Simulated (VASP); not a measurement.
# VN (I4/mmm) in VASP: single point with PBEsol

Aim: the single point of VN with PBEsol.

All numbers are computed with VASP 6.6.1; they aren't measurements. Logs are shortened: lines on timing, memory, paths and dates and some standing lists are left out, and cuts for length are marked.

## (1) The cell of the first run

It takes space group I4/mmm (No. 139, tetragonal). Conventional cell: a = 2.919 Å, b = 2.919 Å, c = 4.211 Å, α = 90.00°, β = 90.00°, γ = 90.00°. V (site symmetry 4/mmm) has 6 N at 2.06 to 2.11 Å within 2.7 Å. Within 2.7 Å of N (site symmetry 4/mmm) lie 6 V at 2.06 to 2.11 Å.

## (2) Single point, PBEsol, collinear spin, ferromagnetic start (zz strain of +2 %)

The input, INCAR:

```
SYSTEM = VN
PREC = Accurate
ENCUT = 600
EDIFF = 1E-6
ISMEAR = -1
SIGMA = 0.08
LREAL = .FALSE.
LASPH = .TRUE.
NELM = 200
ALGO = Normal
ISIF = 2
LWAVE = .FALSE.
LCHARG = .FALSE.
ISPIN = 2
MAGMOM = 1.5 0
LORBIT = 11
LMAXMIX = 4
GGA = PS
NBANDS = 20
GGA_COMPAT = .FALSE.
```

The input, KPOINTS:

```
Automatic mesh
0
G
  14 14 14
  0 0 0
```

The input, POSCAR:

```
VN
1.0
    0.0000000000      2.0640000000      2.1052800000
    2.0640000000      0.0000000000      2.1052800000
    2.0640000000      2.0640000000      0.0000000000
V N
1 1
Direct
    0.0000000000      0.0000000000      0.0000000000
    0.5000000000      0.5000000000      0.5000000000
```

Potentials or basis: VASP PAW PBE potentials, release 64 (V_sv, N).

Command:

```
$ cat potpaw_PBE.64/V_sv/POTCAR potpaw_PBE.64/N/POTCAR > POTCAR
$ mpirun -np 1 vasp_std > vasp.out
```

OUTCAR:

```text
SYSTEM = VN
   PREC = Accurate
   ENCUT = 600
   EDIFF = 1E-6
   ISMEAR = -1
   LREAL = .FALSE.
   LASPH = .TRUE.
   NELM = 200
   ISIF = 2
   ISPIN = 2
   LORBIT = 11
   GGA = PS

 ion  position               nearest neighbor table
   1  0.000  0.000  0.000-   2 2.06   2 2.06   2 2.06   2 2.06   2 2.11   2 2.11
   2  0.500  0.500  0.500-   1 2.06   1 2.06   1 2.06   1 2.06   1 2.11   1 2.11

  LATTYP: Found a body centered tetragonal cell.
 ALAT       =     2.9189367927
 C/A-ratio  =     1.4424978336

  Lattice vectors:

 A1 = (  -2.0640000000,   0.0000000000,   2.1052800000)
 A2 = (   2.0640000000,   0.0000000000,   2.1052800000)
 A3 = (   0.0000000000,   2.0640000000,  -2.1052800000)

Analysis of symmetry for initial positions (statically):
=====================================================================
 Subroutine PRICEL returns:
 Original cell was already a primitive cell.

 Routine SETGRP: Setting up the symmetry group for a
 body centered tetragonal supercell.

 Subroutine GETGRP returns: Found 16 space group operations
 (whereof 16 operations were pure point group operations)
 out of a pool of 16 trial point group operations.

The static configuration has the point symmetry D_4h.

Analysis of symmetry for dynamics (positions and initial velocities):
=====================================================================
 Subroutine PRICEL returns:
 Original cell was already a primitive cell.

 Routine SETGRP: Setting up the symmetry group for a
 body centered tetragonal supercell.

 Subroutine GETGRP returns: Found 16 space group operations
 (whereof 16 operations were pure point group operations)
 out of a pool of 16 trial point group operations.

The dynamic configuration has the point symmetry D_4h.

Analysis of structural, dynamic, and magnetic symmetry:
=====================================================================
 Subroutine PRICEL returns:
 Original cell was already a primitive cell.

 Routine SETGRP: Setting up the symmetry group for a
 body centered tetragonal supercell.

 Subroutine GETGRP returns: Found 16 space group operations
 (whereof 16 operations were pure point group operations)
 out of a pool of 16 trial point group operations.

The overall configuration has the point symmetry D_4h.

 Subroutine INISYM returns: Found 16 space group operations
 (whereof 16 operations are pure point group operations),
 and found     1 'primitive' translations

----------------------------------------------------------------------------------------

                                     Primitive cell

  volume of cell :      17.9374

  direct lattice vectors                    reciprocal lattice vectors
     0.000000000  2.064000000  2.105280000    -0.242248062  0.242248062  0.237498100
     2.064000000  0.000000000  2.105280000     0.242248062 -0.242248062  0.237498100
     2.064000000  2.064000000  0.000000000     0.242248062  0.242248062 -0.237498100

  length of vectors
     2.948270659  2.948270659  2.918936793     0.416861601  0.416861601  0.416861601

  position of ions in fractional coordinates (direct lattice)
     0.000000000  0.000000000  0.000000000
     0.500000000  0.500000000  0.500000000

  ion indices of the primitive-cell ions
   primitive index   ion index
                 1           1
                 2           2

----------------------------------------------------------------------------------------

 KPOINTS: Automatic mesh

Automatic generation of k-mesh.
 Grid dimensions read from file:
 generate k-points for:   14   14   14

 Generating k-lattice:

  Cartesian coordinates                     Fractional coordinates (reciprocal lattice)
    -0.017303433  0.017303433  0.016964150     0.071428571 -0.000000000  0.000000000
     0.017303433 -0.017303433  0.016964150    -0.000000000  0.071428571  0.000000000
     0.017303433  0.017303433 -0.016964150     0.000000000  0.000000000  0.071428571

  Length of vectors
     0.029775829  0.029775829  0.029775829

  Shift w.r.t. Gamma in fractional coordinates (k-lattice)
     0.000000000  0.000000000  0.000000000

 Subroutine IBZKPT returns following result:
 ===========================================

 Found    244 irreducible k-points:

 Following reciprocal coordinates:
            Coordinates               Weight
  0.000000  0.000000  0.000000      1.000000
  0.071429  0.000000  0.000000      8.000000
  0.142857  0.000000  0.000000      8.000000
  0.214286  0.000000  0.000000      8.000000
  0.285714  0.000000  0.000000      8.000000
  0.357143  0.000000  0.000000      8.000000
[... 16 lines left out ...]
  0.214286  0.142857  0.000000      8.000000
  0.285714  0.142857  0.000000      8.000000
 [... further k-points ...]
   k-points           NKPTS =    244   k-points in BZ     NKDIM =    244   number of bands    NBANDS=     20
   number of dos      NEDOS =    301   number of ions     NIONS =      2
   total plane-waves  NPLWV =  13824
   dimension x,y,z NGX =    24 NGY =   24 NGZ =   24
   dimension x,y,z NGXF=    48 NGYF=   48 NGZF=   48
   ions per type =               1   1
   NGX,Y,Z   is equivalent  to a cutoff of  13.53, 13.53, 13.67 a.u.
   NGXF,Y,Z  is equivalent  to a cutoff of  27.07, 27.07, 27.34 a.u.
 SYSTEM =  VN
   PREC   = accura    normal or accurate (medium, high low for compatibility)
   ISTART =      0    job   : 0-new  1-cont  2-samecut
   ICHARG =      2    charge: 1-file 2-atom 10-const
   ISPIN  =      2    spin polarized calculation?
   LNONCOLLINEAR =      F non collinear calculations
   LSORBIT =      F    spin-orbit coupling
   LASPH  =      T    aspherical Exc in radial PAW
   ENCUT  =  600.0 eV  44.10 Ry    6.64 a.u.   5.89  5.89  5.83*2*pi/ulx,y,z
   NELM   =    200;   NELMIN=  2; NELMDL= -5     # of ELM steps
   EDIFF  = 0.1E-05   stopping-criterion for ELM
   LREAL  =      F    real-space projection
   EDIFFG = 0.1E-04   stopping-criterion for IOM
   NSW    =      0    number of steps for IOM
   IBRION =     -1    ionic relax: 0-MD 1-quasi-New 2-CG
   NFREE  =      0    steps in history (QN), initial steepest desc. (CG)
   ISIF   =      2    stress and relaxation
   ISYM   =      2    0-nonsym 1-usesym 2-fastsym
   POTIM  = 0.5000    time-step for ionic-motion
   TEBEG  =    0.0;   TEEND  =   0.0 temperature during run
   PSTRESS=    0.0 pullay stress
   NELECT =      18.0000    total number of electrons
   NUPDOWN=      -1.0000    fix difference up-down
   EMIN   =  10.00;   EMAX   =-10.00  energy-range for DOS
   EFERMI =   0.00;   METHOD = LEGACY
   ISMEAR =    -1;   SIGMA  =   0.08  broadening in eV -4-tet -1-fermi 0-gaus
   EFERMI_NEDOS =   21; number of points for ismear=-14 and -15
   IALGO  =     38    algorithm
   IMIX   =      4    mixing-type and parameters
     AMIX     =   0.40;   BMIX     =  1.00
     AMIX_MAG =   1.60;   BMIX_MAG =  1.00
  volume/ion in A,a.u.               =       8.97        60.52
  Fermi-wavevector in a.u.,A,eV,Ry     =   1.639001  3.097263 36.549666  2.686325
  Thomas-Fermi vector in A             =   2.729880
   LORBIT       =     11    0 simple, 1 ext, 2 COOP (PROOUT), +10 PAW based schemes
   GGA     = PS    functional components
   LHFCALC =     F    Hartree Fock is set to
   AEXX    =    0.0000 exact exchange contribution
   IVDW    =     0    specifies the selected vdW correction
   LEPSILON=     F    determine dielectric tensor
   LRPA    =     F    only Hartree local field effects (RPA)
 spin polarized calculation
  energy-cutoff  :      600.00
  volume of cell :       17.94
 maximum number of plane-waves:       612
   NGX = 11   NGY = 11   NGZ = 11

 number of electron      17.9999999 magnetization       0.0009129

 Free energy of the ion-electron system (eV)
  ---------------------------------------------------
  ext. energy  EPLUGINS =         0.00000000
  ---------------------------------------------------
  free energy    TOTEN  =       -20.51852903 eV

  energy without entropy =      -20.48066915  energy(sigma->0) =      -20.49959909

 E-fermi :  11.4578     XC(G=0): -13.6621

 val. band max:       11.4559644398   @ k =  -0.3571   0.2857   0.2143
 cond. band min:      11.4657002596   @ k =   0.5000   0.1429   0.0000
 fundamental gap:      0.0097358198
 Fermi energy:        11.4578417061

 spin component 1

 k-point     1 :       0.0000    0.0000    0.0000
  band No.  band energies     occupation
      1     -53.7052      1.00000
      2     -27.4646      1.00000
      3     -27.4646      1.00000
      4     -27.4512      1.00000
      5      -6.2747      1.00000
      6       9.2757      1.00000
[... 12 lines left out ...]
     19      38.1163      0.00000
     20      38.1360      0.00000
[... 507 lines left out ...]
 k-point    24 :       0.2857    0.1429    0.0000
  band No.  band energies     occupation
      1     -53.6665      1.00000
      2     -27.6749      1.00000
      3     -27.5151      1.00000
      4     -27.5082      1.00000
      5      -5.0968      1.00000
      6       5.1053      1.00000
[... 12 lines left out ...]
     19      34.6738      0.00000
     20      38.0850      0.00000

 [... further k-points ...]

 spin component 2

 k-point     1 :       0.0000    0.0000    0.0000
  band No.  band energies     occupation
      1     -53.7041      1.00000
      2     -27.4636      1.00000
      3     -27.4636      1.00000
      4     -27.4501      1.00000
      5      -6.2747      1.00000
      6       9.2756      1.00000
[... 12 lines left out ...]
     19      38.1165      0.00000
     20      38.1365      0.00000
[... 507 lines left out ...]
 k-point    24 :       0.2857    0.1429    0.0000
  band No.  band energies     occupation
      1     -53.6654      1.00000
      2     -27.6739      1.00000
      3     -27.5141      1.00000
      4     -27.5071      1.00000
      5      -5.0968      1.00000
      6       5.1054      1.00000
[... 12 lines left out ...]
     19      34.6740      0.00000
     20      38.0853      0.00000

 [... further k-points ...]

------------------------ aborting loop because EDIFF is reached ----------------------------------------

  FORCE on cell =-STRESS in cart. coord.  units (eV):
  Direction    XX          YY          ZZ          XY          YZ          ZX
  --------------------------------------------------------------------------------------
  -------------------------------------------------------------------------------------
  Total       -1.6834587     -1.6834587     -2.4493241      0.0000000     -0.0000000      0.0000000
  in kB     -150.3674349   -150.3674349   -218.7749461      0.0000000     -0.0000000      0.0000000
  external PRESSURE =    -173.1699386 kB  Pullay stress =       0.0000000 kB

 VOLUME and BASIS-vectors are now :
 -----------------------------------------------------------------------------
  energy-cutoff  :      600.00
  volume of cell :       17.94
      direct lattice vectors                 reciprocal lattice vectors
     0.000000000  2.064000000  2.105280000    -0.242248062  0.242248062  0.237498100
     2.064000000  0.000000000  2.105280000     0.242248062 -0.242248062  0.237498100
     2.064000000  2.064000000  0.000000000     0.242248062  0.242248062 -0.237498100

 POSITION                                       TOTAL-FORCE (eV/Angst)
 -----------------------------------------------------------------------------------
      0.00000      0.00000      0.00000        -0.000000      0.000000      0.000000
      2.06400      2.06400      2.10528         0.000000     -0.000000     -0.000000
 -----------------------------------------------------------------------------------
    total drift:                                0.000000     -0.000000     -0.000000

  FREE ENERGIE OF THE ION-ELECTRON SYSTEM (eV)
  ---------------------------------------------------
  free  energy   TOTEN  =       -20.5185290289 eV

  energy  without entropy=      -20.4806691493  energy(sigma->0) =      -20.49959909

 total charge

# of ion       s       p       d       tot
------------------------------------------
    1        2.235   6.269   3.127  11.630
    2        1.234   2.474   0.000   3.707
--------------------------------------------------
tot          3.468   8.742   3.127  15.337

 magnetization (x)

# of ion       s       p       d       tot
------------------------------------------
    1        0.000   0.000   0.001   0.001
    2       -0.000  -0.000   0.000  -0.000
--------------------------------------------------
tot          0.000  -0.000   0.001   0.001
```

Wall time 4.8 min (1 thread of Oxide Virtual Turin-like, shared host); peak memory 0.24 GiB.

Results:

```
Free energy                                           : -20.5185 eV
Pressure                                              : -17.3 GPa
Band gap on the k mesh                                : zero (filled and empty bands overlap)
Net moment                                            : 0.00 μB per cell
Valence electrons inside the program's atomic spheres : V 11.63; N 3.71
```

Stress tensor (GPa, compression positive):
```
-15.04   0.00   0.00
  0.00 -15.04   0.00
  0.00   0.00 -21.88
```

Levels at points of the mesh, in eV from the Fermi level:
Spin up:
```csv
k point,band 6,band 7,band 8,band 9,band 10,band 11,band 12,band 13
"(0.00, 0.00, 0.00)",-2.18,-2.15,-2.15,-1.59,-1.43,-1.43,-0.54,-0.42
"(0.50, 0.00, 0.00)",-8.74,-5.94,-5.94,0.55,0.62,1.43,4.73,5.01
"(0.50, 0.50, 0.00)",-6.69,-3.71,-3.50,-3.50,0.46,1.19,1.19,2.50
"(0.50, 0.00, 0.50)",-6.52,-3.72,-3.64,-3.61,0.48,1.14,1.24,2.61
```
Spin down:
| k point | band 7 | band 8 | band 9 | band 10 | band 11 | band 12 |
| --- | --- | --- | --- | --- | --- | --- |
| (0.00, 0.00, 0.00) | -2.15 | -2.15 | -1.59 | -1.43 | -1.43 | -0.54 |
| (0.50, 0.00, 0.00) | -5.94 | -5.94 | 0.55 | 0.62 | 1.43 | 4.73 |
| (0.50, 0.50, 0.00) | -3.71 | -3.50 | -3.50 | 0.46 | 1.19 | 1.19 |
| (0.50, 0.00, 0.50) | -3.72 | -3.64 | -3.61 | 0.48 | 1.14 | 1.24 |

Caveat: the cell differs from its parent crystal (zz strain of +2 %); the stress differs along the axes, from -22 to -15 GPa; the moments typed at the start vanished in this run; the PAW data sets were made with another functional, which shifts forces and pressure a little.
